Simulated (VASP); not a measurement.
# Al2B2N (I4/mmm) in VASP: notebook

Runs on Al2B2N. Level: PBE. Tasks: single point.

Everything below comes from runs of VASP 6.6.1. Logs are shortened: lines on timing, memory, paths and dates and some standing lists are left out, and cuts for length are marked.

**1. The cell of the first run**

The structure is tetragonal, space group I4/mmm (No. 139). The conventional cell has a = 4.686 Å, b = 4.686 Å, c = 5.960 Å, α = 90.00°, β = 90.00°, γ = 90.00°. Within 3.5 Å of Al (site symmetry -4m2) lie 8 B at 2.40 to 3.41 Å and 4 N at 2.78 Å and 6 Al at 2.98 to 3.31 Å. B (site symmetry 4mm) has 1 B at 1.97 Å and 1 N at 2.00 Å and 4 Al at 2.40 Å within 2.6 Å. Within 2.6 Å of N (site symmetry 4/mmm) lie 2 B at 2.00 Å.

The cell was generated, and may not be a known phase.

**2. Single point, PBE**

Input file INCAR:

```
SYSTEM = Al2B2N
PREC     = Accurate       ! precision mode
ENCUT    = 520            ! plane-wave cutoff, eV
EDIFF    = 1E-6           ! SCF threshold, eV
ISMEAR   = 0              ! smearing method
SIGMA    = 0.1            ! smearing width, eV
LREAL    = .False.        ! projectors in reciprocal space
LASPH    = .True.         ! aspherical terms in the spheres
NELM     = 80             ! most SCF steps
ALGO     = Normal         ! electronic algorithm
ISIF     = 2              ! what is computed and relaxed
LWAVE    = .False.        ! write WAVECAR
LCHARG   = .True.         ! write CHGCAR
GGA      = PE             ! functional
LELF     = .True.         ! ELF
LVHAR    = .True.       
NBANDS   = 16             ! bands
```

Input file KPOINTS:

```
regular mesh
0
Gamma
  6 6 6
  0 0 0
```

Input file POSCAR:

```
Al2B2N
1.0
   -2.3431062800      2.3431062800      2.9801031000
    2.3431062800     -2.3431062800      2.9801031000
    2.3431062800      2.3431062800     -2.9801031000
Al B N
2 2 1
Direct
    0.7500000000      0.2500000000      0.5000000000
    0.2500000000      0.7500000000      0.5000000000
    0.1650185000      0.1650185000      0.0000000000
    0.8349815000      0.8349815000      0.0000000000
    0.5000000000      0.5000000000      0.0000000000
```

Potentials or basis: VASP PAW PBE potentials, release 64 (Al, B, N).

Run with:

```bash
> cat potpaw_PBE.64/Al/POTCAR potpaw_PBE.64/B/POTCAR potpaw_PBE.64/N/POTCAR > POTCAR
> mpirun -np 1 vasp_std > vasp.out
```

OUTCAR:

```text
SYSTEM = Al2B2N
   PREC = Accurate
   ENCUT = 520
   EDIFF = 1E-6
   ISMEAR = 0
   LREAL = .False.
   LASPH = .True.
   NELM = 80
   ISIF = 2
   GGA = PE

 ion  position               nearest neighbor table
   1  0.750  0.250  0.500-   4 2.40   3 2.40   4 2.40   3 2.40   2 2.98   2 2.98   2 3.31   2 3.31
                             2 3.31   2 3.31
   2  0.250  0.750  0.500-   4 2.40   3 2.40   4 2.40   3 2.40   1 2.98   1 2.98   1 3.31   1 3.31
                             1 3.31   1 3.31
   3  0.165  0.165  0.000-   4 1.97   2 2.40   1 2.40   1 2.40   2 2.40
   4  0.835  0.835  0.000-   3 1.97   2 2.40   1 2.40   1 2.40   2 2.40
   5  0.500  0.500  0.000-

  LATTYP: Found a body centered tetragonal cell.
 ALAT       =     4.6862125600
 C/A-ratio  =     1.2718599773

  Lattice vectors:

 A1 = (  -2.3431062800,   2.3431062800,   2.9801031000)
 A2 = (   2.3431062800,  -2.3431062800,   2.9801031000)
 A3 = (   2.3431062800,   2.3431062800,  -2.9801031000)

Analysis of symmetry for initial positions (statically):
=====================================================================
 Subroutine PRICEL returns:
 Original cell was already a primitive cell.

 Routine SETGRP: Setting up the symmetry group for a
 body centered tetragonal supercell.

 Subroutine GETGRP returns: Found 16 space group operations
 (whereof 16 operations were pure point group operations)
 out of a pool of 16 trial point group operations.

The static configuration has the point symmetry D_4h.

Analysis of symmetry for dynamics (positions and initial velocities):
=====================================================================
 Subroutine PRICEL returns:
 Original cell was already a primitive cell.

 Routine SETGRP: Setting up the symmetry group for a
 body centered tetragonal supercell.

 Subroutine GETGRP returns: Found 16 space group operations
 (whereof 16 operations were pure point group operations)
 out of a pool of 16 trial point group operations.

The dynamic configuration has the point symmetry D_4h.

 Subroutine INISYM returns: Found 16 space group operations
 (whereof 16 operations are pure point group operations),
 and found     1 'primitive' translations

----------------------------------------------------------------------------------------

                                     Primitive cell

  volume of cell :      65.4448

  direct lattice vectors                    reciprocal lattice vectors
    -2.343106280  2.343106280  2.980103100     0.000000000  0.213391942  0.167779430
     2.343106280 -2.343106280  2.980103100     0.213391942  0.000000000  0.167779430
     2.343106280  2.343106280 -2.980103100     0.213391942  0.213391942  0.000000000

  length of vectors
     4.456602805  4.456602805  4.456602805     0.271451760  0.271451760  0.301781779

  position of ions in fractional coordinates (direct lattice)
     0.750000000  0.250000000  0.500000000
     0.250000000  0.750000000  0.500000000
     0.165018500  0.165018500  0.000000000
     0.834981500  0.834981500  0.000000000
     0.500000000  0.500000000  0.000000000

  ion indices of the primitive-cell ions
   primitive index   ion index
                 1           1
                 2           2
                 3           3
                 4           4
                 5           5

----------------------------------------------------------------------------------------

 KPOINTS: regular mesh

Automatic generation of k-mesh.
 Grid dimensions read from file:
 generate k-points for:    6    6    6

 Generating k-lattice:

  Cartesian coordinates                     Fractional coordinates (reciprocal lattice)
     0.000000000  0.035565324  0.027963238     0.166666667  0.000000000 -0.000000000
     0.035565324  0.000000000  0.027963238     0.000000000  0.166666667 -0.000000000
     0.035565324  0.035565324  0.000000000     0.000000000  0.000000000  0.166666667

  Length of vectors
     0.045241960  0.045241960  0.050296963

  Shift w.r.t. Gamma in fractional coordinates (k-lattice)
     0.000000000  0.000000000  0.000000000

 Subroutine IBZKPT returns following result:
 ===========================================

 Found     30 irreducible k-points:

 Following reciprocal coordinates:
            Coordinates               Weight
  0.000000  0.000000  0.000000      1.000000
  0.166667 -0.000000  0.000000      8.000000
  0.333333 -0.000000  0.000000      8.000000
  0.500000  0.000000 -0.000000      4.000000
  0.166667  0.166667  0.000000      8.000000
  0.333333  0.166667  0.000000     16.000000
[... 16 lines left out ...]
 -0.333333 -0.333333  0.166667      8.000000
 -0.166667 -0.333333  0.166667      8.000000
 [... further k-points ...]
   k-points           NKPTS =     30   k-points in BZ     NKDIM =     30   number of bands    NBANDS=     16
   number of dos      NEDOS =    301   number of ions     NIONS =      5
   total plane-waves  NPLWV =  46656
   dimension x,y,z NGX =    36 NGY =   36 NGZ =   36
   dimension x,y,z NGXF=    72 NGYF=   72 NGZF=   72
   ions per type =               2   2   1
   NGX,Y,Z   is equivalent  to a cutoff of  13.43, 13.43, 13.43 a.u.
   NGXF,Y,Z  is equivalent  to a cutoff of  26.86, 26.86, 26.86 a.u.
 SYSTEM =  Al2B2N
   PREC   = accura    normal or accurate (medium, high low for compatibility)
   ISTART =      0    job   : 0-new  1-cont  2-samecut
   ICHARG =      2    charge: 1-file 2-atom 10-const
   ISPIN  =      1    spin polarized calculation?
   LNONCOLLINEAR =      F non collinear calculations
   LSORBIT =      F    spin-orbit coupling
   LASPH  =      T    aspherical Exc in radial PAW
   ENCUT  =  520.0 eV  38.22 Ry    6.18 a.u.   8.29  8.29  8.29*2*pi/ulx,y,z
   NELM   =     80;   NELMIN=  2; NELMDL= -5     # of ELM steps
   EDIFF  = 0.1E-05   stopping-criterion for ELM
   LREAL  =      F    real-space projection
   EDIFFG = 0.1E-04   stopping-criterion for IOM
   NSW    =      0    number of steps for IOM
   IBRION =     -1    ionic relax: 0-MD 1-quasi-New 2-CG
   NFREE  =      0    steps in history (QN), initial steepest desc. (CG)
   ISIF   =      2    stress and relaxation
   ISYM   =      2    0-nonsym 1-usesym 2-fastsym
   POTIM  = 0.5000    time-step for ionic-motion
   TEBEG  =    0.0;   TEEND  =   0.0 temperature during run
   PSTRESS=    0.0 pullay stress
   NELECT =      17.0000    total number of electrons
   NUPDOWN=      -1.0000    fix difference up-down
   EMIN   =  10.00;   EMAX   =-10.00  energy-range for DOS
   EFERMI =   0.00;   METHOD = LEGACY
   ISMEAR =     0;   SIGMA  =   0.10  broadening in eV -4-tet -1-fermi 0-gaus
   EFERMI_NEDOS =   21; number of points for ismear=-14 and -15
   IALGO  =     38    algorithm
   IMIX   =      4    mixing-type and parameters
     AMIX     =   0.40;   BMIX     =  1.00
     AMIX_MAG =   1.60;   BMIX_MAG =  1.00
  volume/ion in A,a.u.               =      13.09        88.33
  Fermi-wavevector in a.u.,A,eV,Ry     =   1.044558  1.973929 14.845347  1.091102
  Thomas-Fermi vector in A             =   2.179316
   LORBIT       =      0    0 simple, 1 ext, 2 COOP (PROOUT), +10 PAW based schemes
   GGA     = PE    functional components
   LHFCALC =     F    Hartree Fock is set to
   AEXX    =    0.0000 exact exchange contribution
   IVDW    =     0    specifies the selected vdW correction
   LEPSILON=     F    determine dielectric tensor
   LRPA    =     F    only Hartree local field effects (RPA)
 non-spin polarized calculation
 Gauss-broadening in eV      SIGMA  =   0.10
  energy-cutoff  :      520.00
  volume of cell :       65.44
 maximum number of plane-waves:      1780
 NGX is ok and might be reduce to    36

 number of electron      16.9999999 magnetization

 Free energy of the ion-electron system (eV)
  ---------------------------------------------------
  ext. energy  EPLUGINS =         0.00000000
  ---------------------------------------------------
  free energy    TOTEN  =       -23.52172250 eV

  energy without entropy =      -23.50703421  energy(sigma->0) =      -23.51437836

 E-fermi :   5.1896     XC(G=0): -10.2532

 val. band max:        5.1732625198   @ k =   0.5000   0.1667   0.0000
 cond. band min:       5.1920015748   @ k =   0.5000   0.5000   0.5000
 fundamental gap:      0.0187390550
 Fermi energy:         5.1895974210

 k-point     1 :       0.0000    0.0000    0.0000
  band No.  band energies     occupation
      1      -9.0921      2.00000
      2      -3.2572      2.00000
      3      -0.6417      2.00000
      4       2.8604      2.00000
      5       2.8604      2.00000
      6       3.3319      2.00000
[... 8 lines left out ...]
     15      10.0795      0.00000
     16      14.1487      0.00000

 k-point     2 :       0.1667   -0.0000    0.0000
  band No.  band energies     occupation
      1      -8.9788      2.00000
      2      -3.4547      2.00000
      3      -0.5378      2.00000
      4       2.1198      2.00000
      5       2.3819      2.00000
      6       2.6168      2.00000
[... 8 lines left out ...]
     15      10.7746      0.00000
     16      13.5214      0.00000

 k-point     3 :       0.3333   -0.0000    0.0000
  band No.  band energies     occupation
      1      -8.7263      2.00000
      2      -3.8553      2.00000
      3      -0.3823      2.00000
      4       1.0725      2.00000
      5       1.8477      2.00000
      6       1.9492      2.00000
[... 8 lines left out ...]
     15      12.2266      0.00000
     16      12.6260      0.00000

 k-point     4 :       0.5000    0.0000   -0.0000
  band No.  band energies     occupation
      1      -8.5831      2.00000
      2      -4.0679      2.00000
      3      -0.3668      2.00000
      4       0.7635      2.00000
      5       1.5924      2.00000
      6       1.8161      2.00000
[... 8 lines left out ...]
     15      12.8270      0.00000
     16      13.2572      0.00000
[... 324 lines left out ...]
 k-point    22 :      -0.1667    0.5000    0.1667
  band No.  band energies     occupation
      1      -8.5281      2.00000
      2      -3.9259      2.00000
      3      -1.0215      2.00000
      4       0.4667      2.00000
      5       0.9605      2.00000
      6       2.0287      2.00000
[... 8 lines left out ...]
     15      13.4344      0.00000
     16      13.4410      0.00000

 k-point    23 :      -0.3333   -0.3333    0.1667
  band No.  band energies     occupation
      1      -8.5161      2.00000
      2      -3.8842      2.00000
      3      -0.6440      2.00000
      4      -0.5389      2.00000
      5       1.2641      2.00000
      6       2.2505      2.00000
[... 8 lines left out ...]
     15      12.5236      0.00000
     16      13.0564      0.00000

 k-point    24 :      -0.1667   -0.3333    0.1667
  band No.  band energies     occupation
      1      -8.6893      2.00000
      2      -3.9612      2.00000
      3       0.2831      2.00000
      4       0.8543      2.00000
      5       1.0300      2.00000
      6       1.6918      2.00000
[... 8 lines left out ...]
     15      11.5887      0.00000
     16      12.7112      0.00000

 [... further k-points ...]
[... 5 lines left out ...]
  --------------------------------------------------------------------------------------
  -------------------------------------------------------------------------------------
  Total       -6.3841081     -6.3841081    -12.1638825      0.0000000      0.0000000      0.0000000
  in kB     -156.2915721   -156.2915721   -297.7882393      0.0000000      0.0000000      0.0000000
  external PRESSURE =    -203.4571278 kB  Pullay stress =       0.0000000 kB

 VOLUME and BASIS-vectors are now :
 -----------------------------------------------------------------------------
  energy-cutoff  :      520.00
  volume of cell :       65.44
      direct lattice vectors                 reciprocal lattice vectors
    -2.343106280  2.343106280  2.980103100     0.000000000  0.213391942  0.167779430
     2.343106280 -2.343106280  2.980103100     0.213391942  0.000000000  0.167779430
     2.343106280  2.343106280 -2.980103100     0.213391942  0.213391942  0.000000000

 POSITION                                       TOTAL-FORCE (eV/Angst)
 -----------------------------------------------------------------------------------
      0.00000      2.34311      1.49005        -0.000000     -0.000000      0.000000
      2.34311      0.00000      1.49005        -0.000000     -0.000000      0.000000
      0.00000      0.00000      0.98354         0.000000      0.000000     -0.087620
      0.00000      0.00000      4.97666        -0.000000     -0.000000      0.087620
      0.00000      0.00000      2.98010        -0.000000     -0.000000      0.000000
 -----------------------------------------------------------------------------------
    total drift:                                0.000000      0.000000      0.000000

  FREE ENERGIE OF THE ION-ELECTRON SYSTEM (eV)
  ---------------------------------------------------
  free  energy   TOTEN  =       -23.5217225030 eV

  energy  without entropy=      -23.5070342087  energy(sigma->0) =      -23.51437836
```

It took 22 s on 1 thread of AMD EPYC 9R45 (Zen 5), shared host; peak memory 0.18 GiB.

Results:

* Free energy: -23.5217 eV
* Pressure: -20.3 GPa
* Largest force: 0.088 eV/Å
* Band gap on the k mesh: zero (an odd number of electrons rules out a gap without spin polarisation)

Forces in eV/Å, atoms in the order of the input:
```
Al   0.000  0.000  0.000
Al   0.000  0.000  0.000
B    0.000  0.000 -0.088
B    0.000  0.000  0.088
N    0.000  0.000  0.000
```

Stress tensor (GPa, compression positive):
```
-15.63   0.00   0.00
  0.00 -15.63   0.00
  0.00   0.00 -29.78
```

Caveat: the stress differs along the axes, from -30 to -16 GPa; an odd number of electrons without spin polarisation forces a metal; a magnetic or distorted state may lie lower.

(Part 1 of 2 ends here.)

The gap in the log of VASP goes by the Fermi energy; the results here count the filled bands.